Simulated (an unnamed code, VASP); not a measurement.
# One calculation of SnO, two programs

File POSCAR:

```
SnO
1.0
    3.1319300000      0.0000000000      0.0000000000
    0.0000000000      3.1319300000      0.0000000000
    0.0000000000      0.0000000000      3.1319300000
Sn O
1 1
Direct
    0.0000000000      0.0000000000      0.0000000000
    0.5000000000      0.5000000000      0.5000000000
```

File INCAR.step1:

```
  PREC = Accurate
  ENCUT = 600
  EDIFF = 1E-5
  ISMEAR = -1
  SIGMA = 0.05
  LREAL = False
  LASPH = True
  NELM = 120
  ALGO = Normal
  LWAVE = True
  LCHARG = False
  GGA = PE
  NBANDS = 17
  GGA_COMPAT = False
  IBRION = 2
  ISIF = 3
  EDIFFG = -0.005
  NELMIN = 4
  NSW = 100
```

The input INCAR.step2:

```
  PREC = Accurate
  ENCUT = 600
  EDIFF = 1E-7
  ISMEAR = -1
  SIGMA = 0.05
  LREAL = False
  LASPH = True
  NELM = 120
  ALGO = Normal
  ISIF = 3
  LWAVE = False
  LCHARG = False
  GGA = PE
  LHFCALC = True
  HFSCREEN = 0.2079
  PRECFOCK = Normal
  IBRION = 2
  NSW = 60
  EDIFFG = -0.01
  ISTART = 1
  GGA_COMPAT = False
  NELMIN = 4
```

Contents of KPOINTS:

```
regular mesh
0
Gamma
  5 5 5
```

Contents of input.yaml:

```yaml
crystal:
  lattice:
    - [3.13193, 0.0, 0.0]
    - [0.0, 3.13193, 0.0]
    - [0.0, 0.0, 3.13193]
  atoms:
    - { symbol: Sn, position: [0.0, 0.0, 0.0] }
    - { symbol: O, position: [0.5, 0.5, 0.5] }
hamiltonian:
  xc: hse06
  pseudopotentials: { kind: paw }
kpoints:
  mp_grid: { grid: [5, 5, 5] }
scf:
  occupations: { method: fermi_dirac, width: 0.05 }
output:
  forces: true
  stress: true
  eigenvalues: true
relax:
  f_tol: 0.01
  max_steps: 40
  cell: { stress_tol: 0.05 }
```

Alike in both runs: task relaxation of cell and atoms; functional HSE06; k mesh 5 × 5 × 5; occupations fermi-dirac, width 0.05 eV; no spin polarisation.

```csv
,VASP,unnamed code
version,VASP 6.6.1,unnamed code
potentials or method,"VASP PAW PBE potentials, release 64 (Sn_d, O)",unnamed-code PAW
plane-wave cutoff (eV),600,420
valence electrons in the cell,20,20
```

|  | VASP | unnamed code | unnamed code less VASP |
| --- | --- | --- | --- |
| gap on the k mesh at the Fermi level, each at its own relaxed structure (eV) | 1.90 | 1.90 | +0.001 |
| relaxed volume (Å³/atom) | 14.82 | 14.82 | -0.003 |
| relaxed length of the cell vector where the two differ most in proportion (Å) | 3.095 | 3.095 | -0.0002 |

Noted on the unnamed code's run: odd divisions of the mesh miss points on the zone boundary, where band edges often lie, so the gap on the mesh can be too wide; the plane-wave basis is chosen anew once the cell has moved, so the energies of steps on either side of that aren't comparable.

Run times:

- unnamed code: 57 s of wall time on 2 threads of an Arm Neoverse V1, started by `dft run input.yaml --threads 2 --pin off --max-ram 5632MiB --backend cpu --events-out ev --progress --plain --runs-dir out`.

Each time is that of a single run on a host shared with other jobs, which can slow it. The unnamed code's time covers its whole relaxation, of 7 steps. The unnamed code was a development build.
